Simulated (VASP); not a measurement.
# CuSi16 (a cell with a defect) in VASP: single point with PBE

Aim: the single point of CuSi16 (a cell with a defect) with PBE.

Program: VASP 6.6.1. These are calculated values, not measurements. Logs are shortened: lines on timing, memory, paths and dates and some standing lists are left out, and cuts for length are marked.

## (1) The cell of the first run

The cell holds a defect, 17 atoms: a = 7.679 Å, b = 7.679 Å, c = 7.679 Å, α = 60.00°, β = 60.00°, γ = 60.00°.

## (2) Single point, PBE

Contents of INCAR:

```
SYSTEM = CuSi16
PREC     = Accurate       ! precision mode
ENCUT    = 520            ! plane-wave cutoff, eV
EDIFF    = 1E-6           ! SCF threshold, eV
ISMEAR   = 0              ! smearing method
SIGMA    = 0.05           ! smearing width, eV
LREAL    = Auto         
LASPH    = .True.         ! aspherical terms in the spheres
NELM     = 60             ! most SCF steps
ALGO     = Normal         ! electronic algorithm
ISIF     = 2              ! what is computed and relaxed
LWAVE    = .False.        ! write WAVECAR
LCHARG   = .False.        ! write CHGCAR
GGA      = PE             ! functional
NBANDS   = 52             ! bands
NELECT   = 74.0
```

Contents of KPOINTS:

```
Automatic mesh
0
Gamma
  2 2 2
  0 0 0
```

Contents of POSCAR:

```
CuSi16
1.0
    0.0000000000      5.4300000000      5.4300000000
    5.4300000000      0.0000000000      5.4300000000
    5.4300000000      5.4300000000      0.0000000000
Si Cu
16 1
Direct
   -0.0126848066     -0.0134459484      0.0377185083
    0.1252444751      0.1254936464      0.1342426335
    0.0080947514      0.0072192449      0.5054231123
    0.1126430939      0.1134186004      0.6655235727
    0.0091967772      0.4978000921     -0.0063192449
    0.1271178637      0.6133959484      0.1332027624
    0.0046655617      0.4828116022      0.5043683241
    0.1414023941      0.6201581952      0.6226016575
    0.4978369245      0.0095708103     -0.0061431860
    0.6140083794      0.1268221915      0.1334796501
    0.4822901473      0.0043776243      0.5045490792
    0.6202199816      0.1406465009      0.6226743094
    0.4997174033      0.4991341621     -0.0076837017
    0.6365127993      0.6370078269      0.0906133517
    0.5113685083      0.5103511971      0.4625847145
    0.6165688766      0.6171764273      0.6213655617
    0.8115928177      0.8114593002      0.5654046041
```

Potentials or basis: VASP PAW PBE potentials, release 64 (Si, Cu).

Command:

```bash
> cat potpaw_PBE.64/Si/POTCAR potpaw_PBE.64/Cu/POTCAR > POTCAR
> mpirun -np 1 vasp_std > vasp.out
```

OUTCAR:

```text
SYSTEM = CuSi16
   PREC = Accurate
   ENCUT = 520
   EDIFF = 1E-6
   ISMEAR = 0
   LREAL = Auto
   LASPH = .True.
   NELM = 60
   ISIF = 2
   GGA = PE
   NELECT = 74.0

 ion  position               nearest neighbor table
   1  0.987  0.987  0.038-   4 2.33   6 2.35  10 2.35   2 2.35
   2  0.125  0.125  0.134-   3 2.33   5 2.34   9 2.34   1 2.35
   3  0.008  0.007  0.505-   2 2.33   4 2.34  17 2.37   8 2.43  12 2.43
   4  0.113  0.113  0.666-   7 2.33  11 2.33   1 2.33   3 2.34
   5  0.009  0.498  0.994-   8 2.33   2 2.34   6 2.34  14 2.34
   6  0.127  0.613  0.133-   7 2.33  13 2.34   5 2.34   1 2.35
   7  0.005  0.483  0.504-   6 2.33   4 2.33  17 2.35  16 2.43   8 2.46
   8  0.141  0.620  0.623-   5 2.33  15 2.33  17 2.35   3 2.43   7 2.46
   9  0.498  0.010  0.994-  12 2.33   2 2.34  10 2.34  14 2.34
  10  0.614  0.127  0.133-  11 2.33  13 2.34   9 2.34   1 2.35
  11  0.482  0.004  0.505-  10 2.33   4 2.33  17 2.36  16 2.43  12 2.46
  12  0.620  0.141  0.623-   9 2.33  15 2.33  17 2.34   3 2.43  11 2.46
  13  0.500  0.499  0.992-  16 2.33  10 2.34   6 2.34  14 2.34
  14  0.637  0.637  0.091-  15 2.33   9 2.34   5 2.34  13 2.34
  15  0.511  0.510  0.463-  12 2.33  14 2.33   8 2.33  16 2.34
  16  0.617  0.617  0.621-  13 2.33  15 2.34  17 2.37  11 2.43   7 2.43
  17  0.812  0.811  0.565-  12 2.34   8 2.35   7 2.35  11 2.36  16 2.37   3 2.37

  LATTYP: Found a face centered cubic cell.
 ALAT       =    10.8600000000

  Lattice vectors:

 A1 = (   0.0000000000,   5.4300000000,   5.4300000000)
 A2 = (   5.4300000000,   0.0000000000,   5.4300000000)
 A3 = (   5.4300000000,   5.4300000000,   0.0000000000)

Analysis of symmetry for initial positions (statically):
=====================================================================
 Subroutine PRICEL returns:
 Original cell was already a primitive cell.

 Routine SETGRP: Setting up the symmetry group for a
 face centered cubic supercell.

 Subroutine GETGRP returns: Found  1 space group operations
 (whereof  1 operations were pure point group operations)
 out of a pool of 48 trial point group operations.

The static configuration has the point symmetry C_1 .

Analysis of symmetry for dynamics (positions and initial velocities):
=====================================================================
 Subroutine PRICEL returns:
 Original cell was already a primitive cell.

 Routine SETGRP: Setting up the symmetry group for a
 face centered cubic supercell.

 Subroutine GETGRP returns: Found  1 space group operations
 (whereof  1 operations were pure point group operations)
[... 121 lines left out ...]
   ISIF   =      2    stress and relaxation
   ISYM   =      2    0-nonsym 1-usesym 2-fastsym
   POTIM  = 0.5000    time-step for ionic-motion
   TEBEG  =    0.0;   TEEND  =   0.0 temperature during run
   PSTRESS=    0.0 pullay stress
   NELECT =      74.0000    total number of electrons
   NUPDOWN=      -1.0000    fix difference up-down
   EMIN   =  10.00;   EMAX   =-10.00  energy-range for DOS
   EFERMI =   0.00;   METHOD = LEGACY
   ISMEAR =     0;   SIGMA  =   0.05  broadening in eV -4-tet -1-fermi 0-gaus
   EFERMI_NEDOS =   21; number of points for ismear=-14 and -15
   IALGO  =     38    algorithm
   IMIX   =      4    mixing-type and parameters
     AMIX     =   0.40;   BMIX     =  1.00
     AMIX_MAG =   1.60;   BMIX_MAG =  1.00
  volume/ion in A,a.u.               =      18.84       127.11
  Fermi-wavevector in a.u.,A,eV,Ry     =   1.004636  1.898488 13.732283  1.009294
  Thomas-Fermi vector in A             =   2.137265
   LORBIT       =      0    0 simple, 1 ext, 2 COOP (PROOUT), +10 PAW based schemes
   GGA     = PE    functional components
   LHFCALC =     F    Hartree Fock is set to
   AEXX    =    0.0000 exact exchange contribution
   IVDW    =     0    specifies the selected vdW correction
   LEPSILON=     F    determine dielectric tensor
   LRPA    =     F    only Hartree local field effects (RPA)
 non-spin polarized calculation
 Gauss-broadening in eV      SIGMA  =   0.05
  energy-cutoff  :      520.00
  volume of cell :      320.21
 maximum number of plane-waves:      8646
 NGX is ok and might be reduce to    60

 number of electron      73.9999999 magnetization

 Free energy of the ion-electron system (eV)
  ---------------------------------------------------
  ext. energy  EPLUGINS =         0.00000000
  ---------------------------------------------------
  free energy    TOTEN  =       -94.16567634 eV

  energy without entropy =      -94.15905512  energy(sigma->0) =      -94.16236573

 E-fermi :   6.3994     XC(G=0):  -9.6171

 val. band max:        6.3847700398   @ k =   0.0000   0.0000   0.0000
 cond. band min:       6.4137264755   @ k =   0.0000   0.0000   0.0000
 fundamental gap:      0.0289564357
 Fermi energy:         6.3994376795

 k-point     1 :       0.0000    0.0000    0.0000
  band No.  band energies     occupation
      1      -5.9011      2.00000
      2      -3.5545      2.00000
      3      -3.5122      2.00000
      4      -3.4914      2.00000
      5      -3.4733      2.00000
      6      -1.9438      2.00000
[... 405 lines left out ...]
     48      10.4284      0.00000
     49      10.4479      0.00000
 [bands above 49 left out]

------------------------ aborting loop because EDIFF is reached ----------------------------------------

  FORCE on cell =-STRESS in cart. coord.  units (eV):
  Direction    XX          YY          ZZ          XY          YZ          ZX
  --------------------------------------------------------------------------------------
  -------------------------------------------------------------------------------------
  Total       -1.0715820     -1.1209704     -1.2991759      0.1273165     -0.6548495     -0.4915327
  in kB       -5.3617494     -5.6088683     -6.5005341      0.6370389     -3.2765939     -2.4594248
  external PRESSURE =      -5.8237173 kB  Pullay stress =       0.0000000 kB

 VOLUME and BASIS-vectors are now :
 -----------------------------------------------------------------------------
  energy-cutoff  :      520.00
  volume of cell :      320.21
      direct lattice vectors                 reciprocal lattice vectors
     0.000000000  5.430000000  5.430000000    -0.092081031  0.092081031  0.092081031
     5.430000000  0.000000000  5.430000000     0.092081031 -0.092081031  0.092081031
     5.430000000  5.430000000  0.000000000     0.092081031  0.092081031 -0.092081031

 POSITION                                       TOTAL-FORCE (eV/Angst)
 -----------------------------------------------------------------------------------
      5.56180      5.56593     10.71811        -0.012934     -0.001521     -0.006883
      1.41037      1.40901      1.36151         0.004421     -0.009389     -0.009203
      2.78365      2.78840      0.08315        -0.013801      0.018428      0.019879
      4.22966      4.22544      1.22752         0.000711     -0.017902      0.000574
      8.09874      5.44563      2.75299        -0.011369      0.020837     -0.004772
      4.05403      1.41354      4.02099         0.012667     -0.015359      0.019998
[... 9 lines left out ...]
      6.72528      6.72198      6.69924         0.008300     -0.020151      0.002653
      7.47637      7.47710      8.81317         0.000720      0.001961     -0.020693
 -----------------------------------------------------------------------------------
    total drift:                               -0.001879     -0.001129      0.004155

  FREE ENERGIE OF THE ION-ELECTRON SYSTEM (eV)
  ---------------------------------------------------
  free  energy   TOTEN  =       -94.1656763448 eV

  energy  without entropy=      -94.1590551199  energy(sigma->0) =      -94.16236573
```

OSZICAR:

```text
N       E                     dE             d eps       ncg     rms          rms(c)
DAV:   1     0.328180372751E+03    0.32818E+03   -0.27632E+04   832   0.123E+03
DAV:   2    -0.550641596519E+02   -0.38324E+03   -0.35771E+03   864   0.241E+02
DAV:   3    -0.960160626121E+02   -0.40952E+02   -0.38846E+02  1128   0.792E+01
[... 11 lines left out ...]
DAV:  15    -0.941656976662E+02    0.59524E-03   -0.30676E-03  1320   0.831E-01    0.831E-02
DAV:  16    -0.941657291413E+02   -0.31475E-04   -0.46464E-04  1024   0.765E-02    0.525E-02
DAV:  17    -0.941656880294E+02    0.41112E-04   -0.10747E-04  1400   0.149E-01    0.328E-02
DAV:  18    -0.941656753890E+02    0.12640E-04   -0.76027E-05  1328   0.124E-01    0.100E-02
DAV:  19    -0.941656763448E+02   -0.95572E-06   -0.98900E-06   920   0.979E-03
   1 F= -.94165676E+02 E0= -.94162366E+02  d E =-.662122E-02
```

It took 5.5 min on 1 thread of Intel Xeon Platinum 8259CL at 2.50GHz (Skylake/Cascade Lake), shared host; peak memory 0.5 GiB.

Results:

```
Free energy   : -94.1657 eV
Largest force : 0.039 eV/Å
```

Forces in eV/Å, atoms in the order of the input:
```
Si  -0.013 -0.002 -0.007
Si   0.004 -0.009 -0.009
Si  -0.014  0.018  0.020
Si   0.001 -0.018  0.001
Si  -0.011  0.021 -0.005
Si   0.013 -0.015  0.020
Si   0.002  0.015  0.006
Si  -0.014  0.011  0.014
Si   0.018 -0.003  0.002
Si  -0.006  0.011  0.023
Si  -0.002  0.008 -0.006
Si   0.017 -0.035  0.002
Si  -0.008  0.006 -0.030
Si   0.009  0.000  0.004
Si  -0.005  0.010 -0.016
Si   0.008 -0.020  0.003
Cu   0.001  0.002 -0.021
```

Caveat: the k points lie up to 0.50 Å⁻¹ apart; the cell carries a net charge on a neutralising background, which shifts energy and pressure; the cell is charged against a uniform background, so pressure and absolute levels hang on convention.
